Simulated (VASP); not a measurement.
# W in VASP: single point with PBE

Aim: the single point of W with PBE.

All numbers are computed with VASP 6.6.1; they aren't measurements. Logs are shortened: lines on timing, memory, paths and dates and some standing lists are left out, and cuts for length are marked.

### Step 1. The cell of the first run

The cell holds a slab with vacuum, 4 atoms: a = 2.757 Å, b = 2.757 Å, c = 28.107 Å, α = 90.00°, β = 90.00°, γ = 109.47°.

### Step 2. Single point, PBE

The input, INCAR:

```
  PREC = Accurate
  ENCUT = 400
  EDIFF = 1E-6
  ISMEAR = 1
  SIGMA = 0.1
  LREAL = False
  LASPH = True
  NELM = 120
  ALGO = Normal
  ISIF = 2
  LWAVE = False
  LCHARG = False
  LDIPOL = True
  IDIPOL = 3
  DIPOL = 0.5 0.5 0.332
  GGA = PE
  NBANDS = 36
  GGA_COMPAT = False
  NELMDL = -8
```

The input, KPOINTS:

```
regular mesh
0
Gamma
  14 14 1
```

The input, POSCAR:

```
W
1.0
    2.7570602480      0.0000000004      0.0000000000
   -0.9190201160      2.5993813182      0.0000000000
    0.0000000000      0.0000000000     28.1066584659
W
4
Direct
    0.0000000000      0.0000000000      0.2134725481
    0.4999638947      0.5000361053      0.2905770182
   -0.0004073531      0.0004073531      0.3709800763
    0.5000063837      0.4999936163      0.4510793674
```

Potentials or basis: VASP PAW PBE potentials, release 64 (W_sv).

Command:

```console
$ cat potpaw_PBE.64/W_sv/POTCAR > POTCAR
$ mpirun -np 1 vasp_std > vasp.out
```

OUTCAR:

```text
PREC = Accurate
   ENCUT = 400
   EDIFF = 1E-6
   ISMEAR = 1
   LREAL = False
   LASPH = True
   NELM = 120
   ISIF = 2
   GGA = PE
   NELMDL = -8

 ion  position               nearest neighbor table
   1  0.000  0.000  0.213-   2 2.69   2 2.69   2 3.12   2 3.12
   2  0.500  0.500  0.291-   1 2.69   1 2.69   3 2.76   3 2.76   1 3.12   1 3.12   3 3.19   3 3.19

   3  1.000  0.000  0.371-   4 2.76   4 2.76   2 2.76   2 2.76   4 3.18   4 3.19   2 3.19   2 3.19

   4  0.500  0.500  0.451-   3 2.76   3 2.76   3 3.18   3 3.19

  LATTYP: Found a base centered orthorhombic cell.
 ALAT       =     3.1835789242
 B/A-ratio  =     1.4142135814
 C/A-ratio  =     8.8286356756

  Lattice vectors:

 A1 = (   2.7570602480,   0.0000000004,   0.0000000000)
 A2 = (  -0.9190201160,   2.5993813182,   0.0000000000)
 A3 = (   0.0000000000,   0.0000000000,  28.1066584659)

Analysis of symmetry for initial positions (statically):
=====================================================================
 Subroutine PRICEL returns:
 Original cell was already a primitive cell.

 Routine SETGRP: Setting up the symmetry group for a
 base centered orthorhombic supercell.

 Subroutine GETGRP returns: Found  2 space group operations
 (whereof  2 operations were pure point group operations)
 out of a pool of  8 trial point group operations.

The static configuration has the point symmetry C_1h.

Analysis of symmetry for dynamics (positions and initial velocities):
=====================================================================
 Subroutine PRICEL returns:
 Original cell was already a primitive cell.

 Routine SETGRP: Setting up the symmetry group for a
 base centered orthorhombic supercell.

 Subroutine GETGRP returns: Found  2 space group operations
 (whereof  2 operations were pure point group operations)
 out of a pool of  8 trial point group operations.

The dynamic configuration has the point symmetry C_1h.

 Subroutine INISYM returns: Found  2 space group operations
 (whereof  2 operations are pure point group operations),
 and found     1 'primitive' translations

----------------------------------------------------------------------------------------

                                     Primitive cell

  volume of cell :     201.4306

  direct lattice vectors                    reciprocal lattice vectors
     2.757060248  0.000000000  0.000000000     0.362705168  0.128235647  0.000000000
    -0.919020116  2.599381318  0.000000000    -0.000000000  0.384706927  0.000000000
     0.000000000  0.000000000 28.106658466     0.000000000  0.000000000  0.035578758

  length of vectors
     2.757060248  2.757060248 28.106658466     0.384706927  0.384706927  0.035578758

  position of ions in fractional coordinates (direct lattice)
     0.000000000  0.000000000  0.213472548
     0.499963895  0.500036105  0.290577018
     0.999592647  0.000407353  0.370980076
     0.500006384  0.499993616  0.451079367

  ion indices of the primitive-cell ions
   primitive index   ion index
                 1           1
                 2           2
                 3           3
                 4           4

----------------------------------------------------------------------------------------

 KPOINTS: regular mesh

Automatic generation of k-mesh.
 Grid dimensions read from file:
 generate k-points for:   14   14    1

 Generating k-lattice:

  Cartesian coordinates                     Fractional coordinates (reciprocal lattice)
     0.025907512  0.009159689  0.000000000     0.071428571 -0.000000000  0.000000000
    -0.000000000  0.027479066  0.000000000     0.000000000  0.071428571  0.000000000
     0.000000000  0.000000000  0.035578758     0.000000000  0.000000000  1.000000000

  Length of vectors
     0.027479066  0.027479066  0.035578758

  Shift w.r.t. Gamma in fractional coordinates (k-lattice)
     0.000000000  0.000000000  0.000000000

 Subroutine IBZKPT returns following result:
 ===========================================

 Found     57 irreducible k-points:

 Following reciprocal coordinates:
            Coordinates               Weight
  0.000000  0.000000  0.000000      1.000000
  0.071429  0.000000  0.000000      4.000000
  0.142857  0.000000  0.000000      4.000000
  0.214286  0.000000  0.000000      4.000000
  0.285714  0.000000  0.000000      4.000000
  0.357143  0.000000  0.000000      4.000000
[... 16 lines left out ...]
  0.214286  0.142857  0.000000      4.000000
  0.285714  0.142857  0.000000      4.000000
 [... further k-points ...]
   k-points           NKPTS =     57   k-points in BZ     NKDIM =     57   number of bands    NBANDS=     36
   number of dos      NEDOS =    301   number of ions     NIONS =      4
   total plane-waves  NPLWV =  62208
   dimension x,y,z NGX =    18 NGY =   18 NGZ =  192
   dimension x,y,z NGXF=    36 NGYF=   36 NGZF=  384
   ions per type =               4
   NGX,Y,Z   is equivalent  to a cutoff of  10.85, 10.85, 11.36 a.u.
   NGXF,Y,Z  is equivalent  to a cutoff of  21.71, 21.71, 22.71 a.u.
 SYSTEM =  unknown system
   PREC   = accura    normal or accurate (medium, high low for compatibility)
   ISTART =      0    job   : 0-new  1-cont  2-samecut
   ICHARG =      2    charge: 1-file 2-atom 10-const
   ISPIN  =      1    spin polarized calculation?
   LNONCOLLINEAR =      F non collinear calculations
   LSORBIT =      F    spin-orbit coupling
   LASPH  =      T    aspherical Exc in radial PAW
   ENCUT  =  400.0 eV  29.40 Ry    5.42 a.u.   4.50  4.50 45.83*2*pi/ulx,y,z
   NELM   =    120;   NELMIN=  2; NELMDL= -8     # of ELM steps
   EDIFF  = 0.1E-05   stopping-criterion for ELM
   LREAL  =      F    real-space projection
   EDIFFG = 0.1E-04   stopping-criterion for IOM
   NSW    =      0    number of steps for IOM
   IBRION =     -1    ionic relax: 0-MD 1-quasi-New 2-CG
   NFREE  =      0    steps in history (QN), initial steepest desc. (CG)
   ISIF   =      2    stress and relaxation
   ISYM   =      2    0-nonsym 1-usesym 2-fastsym
   POTIM  = 0.5000    time-step for ionic-motion
   TEBEG  =    0.0;   TEEND  =   0.0 temperature during run
   PSTRESS=    0.0 pullay stress
   NELECT =      56.0000    total number of electrons
   NUPDOWN=      -1.0000    fix difference up-down
   EMIN   =  10.00;   EMAX   =-10.00  energy-range for DOS
   EFERMI =   0.00;   METHOD = LEGACY
   ISMEAR =     1;   SIGMA  =   0.10  broadening in eV -4-tet -1-fermi 0-gaus
   EFERMI_NEDOS =   21; number of points for ismear=-14 and -15
   IALGO  =     38    algorithm
   IMIX   =      4    mixing-type and parameters
     AMIX     =   0.40;   BMIX     =  1.00
     AMIX_MAG =   1.60;   BMIX_MAG =  1.00
  volume/ion in A,a.u.               =      50.36       339.83
  Fermi-wavevector in a.u.,A,eV,Ry     =   1.068470  2.019116 15.532795  1.141628
  Thomas-Fermi vector in A             =   2.204119
   LORBIT       =      0    0 simple, 1 ext, 2 COOP (PROOUT), +10 PAW based schemes
   GGA     = PE    functional components
   LHFCALC =     F    Hartree Fock is set to
   AEXX    =    0.0000 exact exchange contribution
   IVDW    =     0    specifies the selected vdW correction
   LEPSILON=     F    determine dielectric tensor
   LRPA    =     F    only Hartree local field effects (RPA)
 non-spin polarized calculation
 Methfessel and Paxton  Order N= 1 SIGMA  =   0.10
  energy-cutoff  :      400.00
  volume of cell :      201.43
 maximum number of plane-waves:      3733
 NGX is ok and might be reduce to    18

 dipolmoment           0.000000      0.000000     -0.121660 electrons x Angstroem

 number of electron      56.0000013 magnetization

 dipolmoment           0.000000      0.000000      0.004490 electrons x Angstroem

 Free energy of the ion-electron system (eV)
  ---------------------------------------------------
  ext. energy  EPLUGINS =         0.00000000
  ---------------------------------------------------
  free energy    TOTEN  =       -48.87276601 eV

  energy without entropy =      -48.87295121  energy(sigma->0) =      -48.87282774

 E-fermi :   0.3922     XC(G=0):  -5.1173

 val. band max:        0.3797090045   @ k =   0.3571   0.3571   0.0000
 cond. band min:       0.3973133970   @ k =  -0.2857   0.2857   0.0000
 fundamental gap:      0.0176043925
 Fermi energy:         0.3921961011

 k-point     1 :       0.0000    0.0000    0.0000
  band No.  band energies     occupation
      1     -73.9166      2.00000
      2     -73.8539      2.00000
      3     -73.7244      2.00000
      4     -73.6854      2.00000
      5     -38.6123      2.00000
      6     -38.3090      2.00000
[... 28 lines left out ...]
     35       2.5840      0.00000
     36       2.6211      0.00000

 k-point     2 :       0.0714    0.0000    0.0000
  band No.  band energies     occupation
      1     -73.9126      2.00000
      2     -73.8510      2.00000
      3     -73.7216      2.00000
      4     -73.6829      2.00000
      5     -38.5972      2.00000
      6     -38.3104      2.00000
[... 28 lines left out ...]
     35       2.5383      0.00000
     36       2.6343      0.00000

 k-point     3 :       0.1429    0.0000    0.0000
  band No.  band energies     occupation
      1     -73.9012      2.00000
      2     -73.8429      2.00000
      3     -73.7140      2.00000
      4     -73.6758      2.00000
      5     -38.5546      2.00000
      6     -38.3215      2.00000
[... 28 lines left out ...]
     35       2.5511      0.00000
     36       2.5960      0.00000

 k-point     4 :       0.2143    0.0000    0.0000
  band No.  band energies     occupation
      1     -73.8845      2.00000
      2     -73.8314      2.00000
      3     -73.7030      2.00000
      4     -73.6655      2.00000
      5     -38.4935      2.00000
      6     -38.3642      2.00000
[... 28 lines left out ...]
     35       2.6035      0.00000
     36       2.8693      0.00000

 k-point     5 :       0.2857    0.0000    0.0000
  band No.  band energies     occupation
      1     -73.8653      2.00000
      2     -73.8191      2.00000
      3     -73.6908      2.00000
      4     -73.6542      2.00000
      5     -38.4643      2.00000
      6     -38.4396      2.00000
[... 655 lines left out ...]
 k-point    22 :       0.1429    0.1429    0.0000
  band No.  band energies     occupation
      1     -73.8796      2.00000
      2     -73.8314      2.00000
      3     -73.7028      2.00000
      4     -73.6661      2.00000
      5     -38.4571      2.00000
      6     -38.3730      2.00000
[... 28 lines left out ...]
     35       2.9217      0.00000
     36       3.0426      0.00000

 k-point    23 :       0.2143    0.1429    0.0000
  band No.  band energies     occupation
      1     -73.8620      2.00000
      2     -73.8207      2.00000
      3     -73.6918      2.00000
      4     -73.6559      2.00000
      5     -38.4216      2.00000
      6     -38.3979      2.00000
[... 28 lines left out ...]
     35       3.1484      0.00000
     36       3.3562      0.00000

 k-point    24 :       0.2857    0.1429    0.0000
  band No.  band energies     occupation
      1     -73.8441      2.00000
      2     -73.8095      2.00000
      3     -73.6798      2.00000
      4     -73.6446      2.00000
      5     -38.4850      2.00000
      6     -38.4429      2.00000
[... 28 lines left out ...]
     35       3.3157      0.00000
     36       3.3664      0.00000

 [... further k-points ...]

------------------------ aborting loop because EDIFF is reached ----------------------------------------

 vacuum level on the upper side and lower side of the slab       (xc-potential included)         0.047        -0.065

  FORCE on cell =-STRESS in cart. coord.  units (eV):
  Direction    XX          YY          ZZ          XY          YZ          ZX
  --------------------------------------------------------------------------------------
  -------------------------------------------------------------------------------------
  Total       -3.9701775     -4.6415464     -1.3368330     -0.9494590     -0.0005468      0.0007733
  in kB      -31.5787579    -36.9188203    -10.6331582     -7.5519884     -0.0043495      0.0061509
  external PRESSURE =     -26.3769121 kB  Pullay stress =       0.0000000 kB

 VOLUME and BASIS-vectors are now :
 -----------------------------------------------------------------------------
  energy-cutoff  :      400.00
  volume of cell :      201.43
      direct lattice vectors                 reciprocal lattice vectors
     2.757060248  0.000000000  0.000000000     0.362705168  0.128235647  0.000000000
    -0.919020116  2.599381318  0.000000000    -0.000000000  0.384706927  0.000000000
     0.000000000  0.000000000 28.106658466     0.000000000  0.000000000  0.035578758

 POSITION                                       TOTAL-FORCE (eV/Angst)
 -----------------------------------------------------------------------------------
      0.00000      0.00000      6.00000         0.000031     -0.000022     -0.071595
      0.91889      1.29978      8.16715        -0.004723      0.003340      0.084530
      2.75556      0.00106     10.42701         0.009023     -0.006380      0.614799
      0.91904      1.29967     12.67833        -0.004330      0.003062     -0.627734
 -----------------------------------------------------------------------------------
    total drift:                                0.000015     -0.000011     -0.000137

  FREE ENERGIE OF THE ION-ELECTRON SYSTEM (eV)
  ---------------------------------------------------
  free  energy   TOTEN  =       -48.8727660093 eV

  energy  without entropy=      -48.8729512091  energy(sigma->0) =      -48.87282774

 vacuum level on the upper side and lower side of the slab         5.176         5.061
```

Run time: 7.2 min. Hardware: 1 thread of Intel Xeon (Emerald Rapids), shared host; peak memory 0.35 GiB.

Results:

| Item | Value |
| --- | --- |
| Free energy | -48.8728 eV |
| Largest force | 0.628 eV/Å |
| Band gap on the k mesh | zero (bands 28 and 29 overlap by 1.91 eV) |

Forces in eV/Å, atoms in the order of the input:
```
W    0.000  0.000 -0.072
W   -0.005  0.003  0.085
W    0.009 -0.006  0.615
W   -0.004  0.003 -0.628
```

Caveat: spin-orbit coupling is left out, which moves the levels of the heavy elements.
